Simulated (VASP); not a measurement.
Input of a VASP 6.6.1 run:

Contents of INCAR:

```
  PREC = Accurate
  ENCUT = 500
  EDIFF = 1E-6
  ISMEAR = 0
  SIGMA = 0.1
  LREAL = F
  LASPH = T
  NELM = 120
  ALGO = Normal
  ISIF = 2
  LWAVE = F
  LCHARG = F
  GGA = PE
  NBANDS = 26
  GGA_COMPAT = F
```

KPOINTS

```
Automatic mesh
0
Gamma
  4 4 4
```

Contents of POSCAR:

```
AsS5
1.0
    0.0000000000      4.0587123800      4.0587123800
    4.0587123800      0.0000000000      4.0587123800
    4.0587123800      4.0587123800      0.0000000000
As S
1 5
Direct
    0.0000000000      0.0000000000      0.0000000000
    0.3760471500      0.8718585400      0.3760471500
    0.3760471500      0.3760471500      0.3760471500
    0.7500000000      0.7500000000      0.7500000000
    0.8718585400      0.3760471500      0.3760471500
    0.3760471500      0.3760471500      0.8718585400
```

Potentials or basis: VASP PAW PBE potentials, release 64 (As, S).

Command:

```bash
$ cat potpaw_PBE.64/As/POTCAR potpaw_PBE.64/S/POTCAR > POTCAR
$ mpirun -np 1 vasp_std > vasp.out
```

Question: Estimate the pressure.

Answer: -10.4 GPa.

Question: What does it give for the largest force?

Answer: 0.228 eV/Å.

Forces on the atoms (eV/Å):
```
As   0.000  0.000  0.000
S   -0.132  0.132 -0.132
S    0.132  0.132  0.132
S    0.000  0.000  0.000
S    0.132 -0.132 -0.132
S   -0.132 -0.132  0.132
```

The PBE single point behind this (6 atoms in its input) took 38 s of wall time on one MPI rank of Intel Xeon 6975P-C. The host was shared with other jobs.
